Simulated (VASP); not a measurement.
# H2 in VASP: single point with r2SCAN

Aim: the single point of H2 with r2SCAN.

All numbers are computed with VASP 6.6.1; they aren't measurements. Logs are shortened: lines on timing, memory, paths and dates and some standing lists are left out, and cuts for length are marked.

## Step 1: The cell of the first run

The cell holds a molecule_in_box, 2 atoms: a = 11.000 Å, b = 11.500 Å, c = 12.000 Å, α = 90.00°, β = 90.00°, γ = 90.00°.

## Step 2: Single point, r2SCAN

The input, POSCAR:

```
H
1.0
   11.0000000000      0.0000000000      0.0000000000
    0.0000000000     11.5000000000      0.0000000000
    0.0000000000      0.0000000000     12.0000000000
H
2
Direct
    0.5000000000      0.5000000000      0.4691122583
    0.5000000000      0.5000000000      0.5308877417
```

The input, INCAR.step1:

```
SYSTEM = H
  PREC = Accurate
  ENCUT = 440
  ISMEAR = 0
  SIGMA = 0.01
  LREAL = .FALSE.
  LASPH = .TRUE.
  NELM = 120
  NBANDS = 8
  GGA = PE
  ALGO = Normal
  EDIFF = 1E-5
  LWAVE = .TRUE.
  LCHARG = .FALSE.
  GGA_COMPAT = .FALSE.
  NELMDL = -8
```

The input, INCAR.step2:

```
SYSTEM = H
  PREC = Accurate
  ENCUT = 440
  EDIFF = 1E-6
  ISMEAR = 0
  SIGMA = 0.01
  LREAL = .FALSE.
  LASPH = .TRUE.
  NELM = 120
  ALGO = Normal
  ISIF = 2
  LWAVE = .FALSE.
  LCHARG = .FALSE.
  METAGGA = R2SCAN
  LMIXTAU = .TRUE.
  NBANDS = 8
  ISTART = 1
  GGA_COMPAT = .FALSE.
```

The input, KPOINTS:

```
Automatic mesh
0
G
  1 1 1
  0 0 0
```

Potentials or basis: VASP PAW PBE potentials, release 64 (H).

On the command line:

```
> cat potpaw_PBE.64/H/POTCAR > POTCAR
> cp INCAR.step1 INCAR
> mpirun -np 1 vasp_gam > vasp.out
> cp INCAR.step2 INCAR
> mpirun -np 1 vasp_gam > vasp.out
```

OUTCAR:

```text
SYSTEM = H
   PREC = Accurate
   ENCUT = 440
   EDIFF = 1E-6
   ISMEAR = 0
   LREAL = .FALSE.
   LASPH = .TRUE.
   NELM = 120
   ISIF = 2
   METAGGA = R2SCAN
   ISTART = 1

 ion  position               nearest neighbor table
   1  0.500  0.500  0.469-   2 0.74
   2  0.500  0.500  0.531-   1 0.74

  LATTYP: Found a simple orthorhombic cell.
 ALAT       =    11.0000000000
 B/A-ratio  =     1.0454545455
 C/A-ratio  =     1.0909090909

  Lattice vectors:

 A1 = (  11.0000000000,   0.0000000000,   0.0000000000)
 A2 = (   0.0000000000,  11.5000000000,   0.0000000000)
 A3 = (   0.0000000000,   0.0000000000,  12.0000000000)

Analysis of symmetry for initial positions (statically):
=====================================================================
 Subroutine PRICEL returns:
 Original cell was already a primitive cell.

 Routine SETGRP: Setting up the symmetry group for a
 simple orthorhombic supercell.

 Subroutine GETGRP returns: Found  8 space group operations
 (whereof  8 operations were pure point group operations)
 out of a pool of  8 trial point group operations.

The static configuration has the point symmetry D_2h.

Analysis of symmetry for dynamics (positions and initial velocities):
=====================================================================
 Subroutine PRICEL returns:
 Original cell was already a primitive cell.

 Routine SETGRP: Setting up the symmetry group for a
 simple orthorhombic supercell.

 Subroutine GETGRP returns: Found  8 space group operations
 (whereof  8 operations were pure point group operations)
 out of a pool of  8 trial point group operations.

The dynamic configuration has the point symmetry D_2h.

 Subroutine INISYM returns: Found  8 space group operations
 (whereof  8 operations are pure point group operations),
 and found     1 'primitive' translations

----------------------------------------------------------------------------------------

                                     Primitive cell

  volume of cell :    1518.0000

  direct lattice vectors                    reciprocal lattice vectors
    11.000000000  0.000000000  0.000000000     0.090909091  0.000000000  0.000000000
     0.000000000 11.500000000  0.000000000     0.000000000  0.086956522  0.000000000
     0.000000000  0.000000000 12.000000000     0.000000000  0.000000000  0.083333333

  length of vectors
    11.000000000 11.500000000 12.000000000     0.090909091  0.086956522  0.083333333

  position of ions in fractional coordinates (direct lattice)
     0.500000000  0.500000000  0.469112258
     0.500000000  0.500000000  0.530887742

  ion indices of the primitive-cell ions
   primitive index   ion index
                 1           1
                 2           2

----------------------------------------------------------------------------------------

 KPOINTS: Automatic mesh

Automatic generation of k-mesh.
 Grid dimensions read from file:
 generate k-points for:    1    1    1

 Generating k-lattice:

  Cartesian coordinates                     Fractional coordinates (reciprocal lattice)
     0.090909091  0.000000000  0.000000000     1.000000000  0.000000000  0.000000000
     0.000000000  0.086956522  0.000000000     0.000000000  1.000000000  0.000000000
     0.000000000  0.000000000  0.083333333     0.000000000  0.000000000  1.000000000

  Length of vectors
     0.090909091  0.086956522  0.083333333

  Shift w.r.t. Gamma in fractional coordinates (k-lattice)
     0.000000000  0.000000000  0.000000000

 Subroutine IBZKPT returns following result:
 ===========================================

 Found      1 irreducible k-points:

 Following reciprocal coordinates:
            Coordinates               Weight
  0.000000  0.000000  0.000000      1.000000
   k-points           NKPTS =      1   k-points in BZ     NKDIM =      1   number of bands    NBANDS=      8
   number of dos      NEDOS =    301   number of ions     NIONS =      2
   total plane-waves  NPLWV = 537600
   dimension x,y,z NGX =    80 NGY =   80 NGZ =   84
   dimension x,y,z NGXF=   160 NGYF=  160 NGZF=  168
   ions per type =               2
   NGX,Y,Z   is equivalent  to a cutoff of  12.09, 11.56, 11.64 a.u.
   NGXF,Y,Z  is equivalent  to a cutoff of  24.18, 23.13, 23.27 a.u.
 SYSTEM =  H
   PREC   = accura    normal or accurate (medium, high low for compatibility)
   ISTART =      1    job   : 0-new  1-cont  2-samecut
   ICHARG =      0    charge: 1-file 2-atom 10-const
   ISPIN  =      1    spin polarized calculation?
   LNONCOLLINEAR =      F non collinear calculations
   LSORBIT =      F    spin-orbit coupling
   LASPH  =      T    aspherical Exc in radial PAW
   ENCUT  =  440.0 eV  32.34 Ry    5.69 a.u.  18.81 19.67 20.52*2*pi/ulx,y,z
   NELM   =    120;   NELMIN=  2; NELMDL=  0     # of ELM steps
   EDIFF  = 0.1E-05   stopping-criterion for ELM
   LREAL  =      F    real-space projection
   EDIFFG = 0.1E-04   stopping-criterion for IOM
   NSW    =      0    number of steps for IOM
   IBRION =     -1    ionic relax: 0-MD 1-quasi-New 2-CG
   NFREE  =      0    steps in history (QN), initial steepest desc. (CG)
   ISIF   =      2    stress and relaxation
   ISYM   =      2    0-nonsym 1-usesym 2-fastsym
   POTIM  = 0.5000    time-step for ionic-motion
   TEBEG  =    0.0;   TEEND  =   0.0 temperature during run
   PSTRESS=    0.0 pullay stress
   NELECT =       2.0000    total number of electrons
   NUPDOWN=      -1.0000    fix difference up-down
   EMIN   =  10.00;   EMAX   =-10.00  energy-range for DOS
   EFERMI =   0.00;   METHOD = LEGACY
   ISMEAR =     0;   SIGMA  =   0.01  broadening in eV -4-tet -1-fermi 0-gaus
   EFERMI_NEDOS =   21; number of points for ismear=-14 and -15
   IALGO  =     38    algorithm
   IMIX   =      4    mixing-type and parameters
     AMIX     =   0.40;   BMIX     =  1.00
     AMIX_MAG =   1.60;   BMIX_MAG =  1.00
  volume/ion in A,a.u.               =     759.00      5121.98
  Fermi-wavevector in a.u.,A,eV,Ry     =   0.179471  0.339151  0.438241  0.032210
  Thomas-Fermi vector in A             =   0.903340
   LORBIT       =      0    0 simple, 1 ext, 2 COOP (PROOUT), +10 PAW based schemes
   METAGGA = R2SCAN    functional components
   LHFCALC =     F    Hartree Fock is set to
   AEXX    =    0.0000 exact exchange contribution
   IVDW    =     0    specifies the selected vdW correction
   LEPSILON=     F    determine dielectric tensor
   LRPA    =     F    only Hartree local field effects (RPA)
 non-spin polarized calculation
 Gauss-broadening in eV      SIGMA  =   0.01
  energy-cutoff  :      440.00
  volume of cell :     1518.00
 maximum number of plane-waves:     15896
 NGX is ok and might be reduce to    80

 number of electron       2.0000002 magnetization

 Free energy of the ion-electron system (eV)
  ---------------------------------------------------
  ext. energy  EPLUGINS =         0.00000000
  ---------------------------------------------------
  free energy    TOTEN  =        -6.90321807 eV

  energy without entropy =       -6.90321807  energy(sigma->0) =       -6.90321807

 E-fermi : -10.7226     XC(G=0):  -0.0861

 val. band max:      -10.7945831720   @ k =   0.0000   0.0000   0.0000
 cond. band min:       0.0573365455   @ k =   0.0000   0.0000   0.0000
 fundamental gap:     10.8519197175
 Fermi energy:       -10.7225656862

 k-point     1 :       0.0000    0.0000    0.0000
  band No.  band energies     occupation
      1     -10.7946      2.00000
      2       0.0573      0.00000
      3       0.8747      0.00000
      4       1.0884      0.00000
      5       1.1194      0.00000
      6       1.2000      0.00000
      7       1.2252      0.00000
      8       1.3774      0.00000

------------------------ aborting loop because EDIFF is reached ----------------------------------------

  FORCE on cell =-STRESS in cart. coord.  units (eV):
  Direction    XX          YY          ZZ          XY          YZ          ZX
  --------------------------------------------------------------------------------------
  -------------------------------------------------------------------------------------
  Total       -0.0762992     -0.0749954     -0.0811652     -0.0000000      0.0000000      0.0000000
  in kB       -0.0805303     -0.0791541     -0.0856661     -0.0000000      0.0000000      0.0000000
  external PRESSURE =      -0.0817835 kB  Pullay stress =       0.0000000 kB

 VOLUME and BASIS-vectors are now :
 -----------------------------------------------------------------------------
  energy-cutoff  :      440.00
  volume of cell :     1518.00
      direct lattice vectors                 reciprocal lattice vectors
    11.000000000  0.000000000  0.000000000     0.090909091  0.000000000  0.000000000
     0.000000000 11.500000000  0.000000000     0.000000000  0.086956522  0.000000000
     0.000000000  0.000000000 12.000000000     0.000000000  0.000000000  0.083333333

 POSITION                                       TOTAL-FORCE (eV/Angst)
 -----------------------------------------------------------------------------------
      5.50000      5.75000      5.62935         0.000000      0.000000     -0.016955
      5.50000      5.75000      6.37065         0.000000     -0.000000      0.016955
 -----------------------------------------------------------------------------------
    total drift:                                0.000000      0.000000      0.000000

  FREE ENERGIE OF THE ION-ELECTRON SYSTEM (eV)
  ---------------------------------------------------
  free  energy   TOTEN  =        -6.9032180695 eV

  energy  without entropy=       -6.9032180695  energy(sigma->0) =       -6.90321807
```

Run time: 10 min. Hardware: 1 thread of Intel Xeon 8481C, shared host; peak memory 1.1 GiB.

What came out:

```
Free energy                     : -6.9032 eV
Largest force                   : 0.017 eV/Å
Gap between the frontier levels : 10.85 eV
```

Forces on the atoms (eV/Å):
```
H    0.000  0.000 -0.017
H    0.000  0.000  0.017
```

Levels at points of the mesh, in eV from the valence-band top:
```
           k point  band 1  band 2  band 3  band 4  band 5
(0.00, 0.00, 0.00)    0.00   10.85   11.67   11.88   11.91
```

Caveat: the PAW data sets were made with another functional, which shifts forces and pressure a little.
